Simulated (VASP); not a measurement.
# Mg5Zn11Si16P32 (P1) in VASP: single point with PBEsol

Aim: the single point of Mg5Zn11Si16P32 with PBEsol.

All numbers are computed with VASP 6.6.1; they aren't measurements. Logs are shortened: lines on timing, memory, paths and dates and some standing lists are left out, and cuts for length are marked.

## Step 1: The cell of the first run

The typed cell holds 64 atoms: a = 10.892 Å, b = 10.900 Å, c = 10.423 Å, α = 90.00°, β = 90.00°, γ = 90.00°.

## Step 2: Single point, PBEsol

The input, INCAR:

```
ALGO = Normal ; EDIFF = 1E-7
ENCUT = 520 ; GGA = PS
ISIF = 2 ; ISMEAR = -1
ISYM = 0 ; LASPH = True
LCHARG = True ; LELF = True
LREAL = Auto ; LVHAR = True
LWAVE = False ; NBANDS = 221
NELM = 100 ; PREC = Accurate
SIGMA = 0.05
```

The input, KPOINTS:

```
Automatic mesh
0
Gamma
  1 1 1
  0.25 0.25 0.25
```

The input, POSCAR:

```
Mg5Zn11Si16P32
1.0
   10.8920962000     -0.0000577844     -0.0000141197
   -0.0000577427     10.8999484680     -0.0000141200
   -0.0000129397     -0.0000129493     10.4230729763
Mg Zn Si P
5 11 16 32
Direct
    0.0000430000      0.0005780000      0.9990080000
    0.4997620000      0.7503080000      0.2494980000
    0.2524570000      0.9993470000      0.7509220000
    0.7490660000      0.9976690000      0.7498580000
    0.2492110000      0.2498000000      0.4991540000
    0.0000310000      0.5000030000      0.0012420000
    0.5009380000      0.0015510000      0.0010160000
    0.4980230000      0.4998220000      0.0007690000
    0.9986980000      0.2485500000      0.2501650000
    0.0009320000      0.7499720000      0.2504920000
    0.5014250000      0.2499750000      0.2504090000
    0.2495360000      0.5003710000      0.7501870000
    0.7497420000      0.4996530000      0.7502720000
    0.2486390000      0.7505270000      0.5000760000
    0.7508860000      0.2507960000      0.4997200000
    0.7500320000      0.7481410000      0.4997440000
    0.9983200000      0.9976080000      0.4977970000
    0.9978310000      0.5030060000      0.4970490000
    0.5039960000      0.0001660000      0.4994200000
    0.5024060000      0.5004960000      0.5009270000
    0.2505310000      0.0009430000      0.2470700000
    0.2473910000      0.5001270000      0.2506170000
    0.7513040000      0.0021810000      0.2496130000
    0.7530570000      0.4978000000      0.2505410000
    0.2535820000      0.2558700000      0.0016830000
    0.2502380000      0.7454030000      0.9973720000
    0.7480290000      0.2560800000      0.0021630000
    0.7502180000      0.7444260000      0.0002700000
    0.9974600000      0.2583690000      0.7497150000
    0.0004600000      0.7418380000      0.7462640000
    0.5029680000      0.2565430000      0.7522260000
    0.5008790000      0.7449480000      0.7495940000
    0.1395370000      0.1330850000      0.1289530000
    0.1333850000      0.6249030000      0.1252760000
    0.6337100000      0.1259640000      0.1242790000
    0.6388270000      0.6158830000      0.1213780000
    0.1025580000      0.1247800000      0.6274320000
    0.1184520000      0.6213350000      0.6221590000
    0.6114630000      0.1319830000      0.6216990000
    0.6198080000      0.6238910000      0.6243900000
    0.3679710000      0.3776110000      0.1284280000
    0.3597220000      0.8789940000      0.1161310000
    0.8688100000      0.3737890000      0.1266970000
    0.8606360000      0.8691770000      0.1286060000
    0.3806640000      0.1092020000      0.3695890000
    0.3691560000      0.6106170000      0.3805440000
    0.8752830000      0.1168000000      0.3743740000
    0.8734660000      0.6190510000      0.3735140000
    0.1166080000      0.3879020000      0.3690180000
    0.1260700000      0.8842900000      0.3731790000
    0.6258900000      0.3828750000      0.3747350000
    0.6333690000      0.8892600000      0.3802910000
    0.1262620000      0.3696160000      0.8749750000
    0.1235710000      0.8518320000      0.8720510000
    0.6249760000      0.3719840000      0.8770410000
    0.6189090000      0.8577180000      0.8816840000
    0.3887990000      0.3816770000      0.6305860000
    0.3912910000      0.8689080000      0.6193330000
    0.8812530000      0.3791760000      0.6225170000
    0.8888140000      0.8659400000      0.6196180000
    0.3821100000      0.1424400000      0.8802580000
    0.3749000000      0.6291960000      0.8740070000
    0.8729990000      0.1489060000      0.8754970000
    0.8745900000      0.6297660000      0.8736850000
```

Potentials or basis: VASP PAW PBE potentials, release 64 (Mg, Zn, Si, P).

Launch:

```
$ cat potpaw_PBE.64/Mg/POTCAR potpaw_PBE.64/Zn/POTCAR potpaw_PBE.64/Si/POTCAR potpaw_PBE.64/P/POTCAR > POTCAR
$ mpirun -np 1 vasp_std > vasp.out
```

OUTCAR:

```text
EDIFF = 1E-7
   ENCUT = 520
   GGA = PS
   ISIF = 2
   ISMEAR = -1
   ISYM = 0
   LASPH = True
   LREAL = Auto
   NELM = 100
   PREC = Accurate

 ion  position               nearest neighbor table
   1  0.000  0.001  0.999-  44 2.49  63 2.49  54 2.49  33 2.50
   2  0.500  0.750  0.249-  46 2.49  36 2.49  42 2.50  52 2.50
   3  0.252  0.999  0.751-  54 2.48  58 2.49  37 2.49  61 2.50
   4  0.749  0.998  0.750-  39 2.48  60 2.49  56 2.49  63 2.50
   5  0.249  0.250  0.499-  49 2.49  37 2.49  45 2.49  57 2.50
   6  0.000  0.500  0.001-  34 2.37  64 2.37  53 2.38  43 2.38
[... 56 lines left out ...]
  63  0.873  0.149  0.875-  27 2.23  29 2.23   1 2.49   4 2.50
  64  0.875  0.630  0.874-  30 2.27  28 2.27  13 2.35   6 2.37

IMPORTANT INFORMATION: All symmetrisations will be switched off!
NOSYMM: (Re-)initialisation of all symmetry stuff for point group C_1.

----------------------------------------------------------------------------------------

                                     Primitive cell

  volume of cell :    1237.4615

  direct lattice vectors                    reciprocal lattice vectors
    10.892096200 -0.000057784 -0.000014120     0.091809692  0.000000486  0.000000114
    -0.000057743 10.899948468 -0.000014120     0.000000487  0.091743553  0.000000114
    -0.000012940 -0.000012949 10.423072976     0.000000124  0.000000124  0.095940996

  length of vectors
    10.892096200 10.899948468 10.423072976     0.091809692  0.091743553  0.095940996

  position of ions in fractional coordinates (direct lattice)
     0.000043000  0.000578000  0.999008000
     0.499762000  0.750308000  0.249498000
     0.252457000  0.999347000  0.750922000
     0.749066000  0.997669000  0.749858000
     0.249211000  0.249800000  0.499154000
     0.000031000  0.500003000  0.001242000
[... 56 lines left out ...]
     0.872999000  0.148906000  0.875497000
     0.874590000  0.629766000  0.873685000

  ion indices of the primitive-cell ions
   primitive index   ion index
                 1           1
                 2           2
                 3           3
                 4           4
                 5           5
                 6           6
[... 56 lines left out ...]
                63          63
                64          64

----------------------------------------------------------------------------------------

 KPOINTS: Automatic mesh

Automatic generation of k-mesh.
 Grid dimensions read from file:
 generate k-points for:    1    1    1

 Generating k-lattice:

  Cartesian coordinates                     Fractional coordinates (reciprocal lattice)
     0.091809692  0.000000486  0.000000114     1.000000000 -0.000000000  0.000000000
     0.000000487  0.091743553  0.000000114     0.000000000  1.000000000  0.000000000
     0.000000124  0.000000124  0.095940996    -0.000000000  0.000000000  1.000000000
[... 51 lines left out ...]
   IALGO  =     38    algorithm
   IMIX   =      4    mixing-type and parameters
     AMIX     =   0.40;   BMIX     =  1.00
     AMIX_MAG =   1.60;   BMIX_MAG =  1.00
  volume/ion in A,a.u.               =      19.34       130.48
  Fermi-wavevector in a.u.,A,eV,Ry     =   1.090749  2.061216 16.187291  1.189732
  Thomas-Fermi vector in A             =   2.226979
   LORBIT       =      0    0 simple, 1 ext, 2 COOP (PROOUT), +10 PAW based schemes
   GGA     = PS    functional components
   LHFCALC =     F    Hartree Fock is set to
   AEXX    =    0.0000 exact exchange contribution
   IVDW    =     0    specifies the selected vdW correction
   LEPSILON=     F    determine dielectric tensor
   LRPA    =     F    only Hartree local field effects (RPA)
 non-spin polarized calculation
  energy-cutoff  :      520.00
  volume of cell :     1237.46
 maximum number of plane-waves:     33318
 NGX is ok and might be reduce to    84
   NGX = 41   NGY = 41   NGZ = 39

 number of electron     365.9999807 magnetization

 Free energy of the ion-electron system (eV)
  ---------------------------------------------------
  ext. energy  EPLUGINS =         0.00000000
  ---------------------------------------------------
  free energy    TOTEN  =      -323.92996881 eV

  energy without entropy =     -323.92996875  energy(sigma->0) =     -323.92996878

 E-fermi :   5.1164     XC(G=0):  -9.7587

 val. band max:        4.2129713649   @ k =   0.2500   0.2500   0.2500
 cond. band min:       6.0304659347   @ k =   0.2500   0.2500   0.2500
 fundamental gap:      1.8174945698
 Fermi energy:         5.1163952640

 k-point     1 :       0.2500    0.2500    0.2500
  band No.  band energies     occupation
      1      -8.2839      2.00000
      2      -7.9250      2.00000
      3      -7.8879      2.00000
      4      -7.7986      2.00000
      5      -7.5900      2.00000
      6      -7.5721      2.00000
[... 187 lines left out ...]
    194       6.8915      0.00000
    195       6.9204      0.00000

 k-point     2 :      -0.2500   -0.2500    0.2500
  band No.  band energies     occupation
      1      -8.2832      2.00000
      2      -7.9260      2.00000
      3      -7.9004      2.00000
      4      -7.7796      2.00000
      5      -7.5952      2.00000
      6      -7.5851      2.00000
[... 187 lines left out ...]
    194       6.9090      0.00000
    195       6.9257      0.00000
 [bands above 195 left out]

------------------------ aborting loop because EDIFF is reached ----------------------------------------

  FORCE on cell =-STRESS in cart. coord.  units (eV):
  Direction    XX          YY          ZZ          XY          YZ          ZX
  --------------------------------------------------------------------------------------
  -------------------------------------------------------------------------------------
  Total        0.7275916      0.7603641      0.7097969     -4.5983362      0.7922903      0.5018963
  in kB        0.9420340      0.9844655      0.9189947     -5.9535994      1.0258012      0.6498197
  external PRESSURE =       0.9484980 kB  Pullay stress =       0.0000000 kB

 VOLUME and BASIS-vectors are now :
 -----------------------------------------------------------------------------
  energy-cutoff  :      520.00
  volume of cell :     1237.46
      direct lattice vectors                 reciprocal lattice vectors
    10.892096200 -0.000057784 -0.000014120     0.091809692  0.000000486  0.000000114
    -0.000057743 10.899948468 -0.000014120     0.000000487  0.091743553  0.000000114
    -0.000012940 -0.000012949 10.423072976     0.000000124  0.000000124  0.095940996

 POSITION                                       TOTAL-FORCE (eV/Angst)
 -----------------------------------------------------------------------------------
      0.00046      0.00629     10.41273         0.029424      0.018854      0.002507
      5.44341      8.17829      2.60052         0.034190      0.030837      0.002028
      2.74972     10.89281      7.82690         0.031591      0.028478     -0.003044
      8.15883     10.87449      7.81580         0.036471      0.029184      0.004846
      2.71441      2.72279      5.20271         0.029991      0.035880     -0.004175
      0.00031      5.45001      0.01294         0.000326     -0.007756      0.002430
[... 56 lines left out ...]
      9.50877      1.62301      9.12535         0.003083     -0.014933     -0.037160
      9.52607      6.86436      9.10646         0.056401      0.039818     -0.008174
 -----------------------------------------------------------------------------------
    total drift:                                0.005335     -0.002891      0.003998

  FREE ENERGIE OF THE ION-ELECTRON SYSTEM (eV)
  ---------------------------------------------------
  free  energy   TOTEN  =      -323.9299688082 eV

  energy  without entropy=     -323.9299687522  energy(sigma->0) =     -323.92996878
```

Wall time 29 min (1 thread of Intel Xeon 8481C, shared host); peak memory 1.3 GiB.

What came out:

| Property | Result |
| --- | --- |
| Free energy | -323.9300 eV |
| Pressure | 0.1 GPa |
| Largest force | 0.084 eV/Å |
| Band gap on the k mesh | 1.82 eV |

Forces on the atoms (eV/Å):
```
Mg   0.029  0.019  0.003
Mg   0.034  0.031  0.002
Mg   0.032  0.028 -0.003
Mg   0.036  0.029  0.005
Mg   0.030  0.036 -0.004
Zn   0.000 -0.008  0.002
Zn   0.002 -0.009 -0.003
Zn   0.007 -0.012  0.006
Zn  -0.013  0.002  0.006
Zn  -0.010 -0.001 -0.002
Zn  -0.007  0.005 -0.004
Zn  -0.019  0.003 -0.004
Zn  -0.013  0.002 -0.001
Zn   0.000 -0.005  0.006
Zn   0.004 -0.004 -0.009
Zn   0.002 -0.014  0.001
Si  -0.062 -0.019  0.001
Si  -0.056 -0.052  0.005
Si  -0.063 -0.025 -0.003
Si  -0.052 -0.044 -0.010
Si  -0.048 -0.068  0.009
Si  -0.021 -0.056 -0.005
Si  -0.051 -0.059 -0.016
Si  -0.036 -0.061  0.010
Si  -0.059 -0.041 -0.015
Si  -0.066 -0.046  0.011
Si  -0.064 -0.039 -0.005
Si  -0.058 -0.026  0.007
Si  -0.038 -0.067 -0.018
Si  -0.040 -0.060  0.022
Si  -0.032 -0.059 -0.008
Si  -0.037 -0.061  0.000
P    0.018  0.006 -0.021
P    0.043  0.043 -0.025
P    0.042  0.032  0.008
P    0.007  0.040 -0.008
P   -0.015  0.001  0.028
P    0.016  0.025 -0.004
P   -0.014  0.028  0.021
P    0.017  0.040  0.000
P    0.005  0.045  0.009
P   -0.002  0.024  0.011
P    0.010  0.026  0.014
P    0.002  0.020  0.016
P    0.038 -0.009  0.022
P    0.016 -0.001  0.022
P    0.053  0.016  0.004
P    0.014  0.015 -0.002
P    0.031  0.017  0.016
P    0.045  0.051 -0.014
P    0.036  0.036 -0.003
P    0.014  0.013 -0.032
P    0.047  0.012  0.005
P    0.000 -0.003  0.022
P    0.038  0.006  0.004
P    0.015  0.002  0.013
P    0.015  0.001 -0.031
P    0.019  0.034 -0.008
P    0.043  0.040 -0.006
P    0.015  0.037  0.015
P    0.002  0.018 -0.026
P    0.039  0.041  0.011
P    0.003 -0.015 -0.037
P    0.056  0.040 -0.008
```

Stress tensor (GPa, compression positive):
```
 0.09 -0.60  0.06
-0.60  0.10  0.10
 0.06  0.10  0.09
```

Levels at points of the mesh, in eV from the valence-band top:
```csv
k point,band 180,band 181,band 182,band 183,band 184,band 185,band 186,band 187
"(0.25, 0.25, 0.25)",-0.24,-0.21,-0.15,0.00,1.82,1.90,1.93,2.26
```

Caveat: the PAW data sets were made with another functional, which shifts forces and pressure a little; a shifted mesh leaves out Γ, where band edges can lie. A k mesh can miss the band edges.
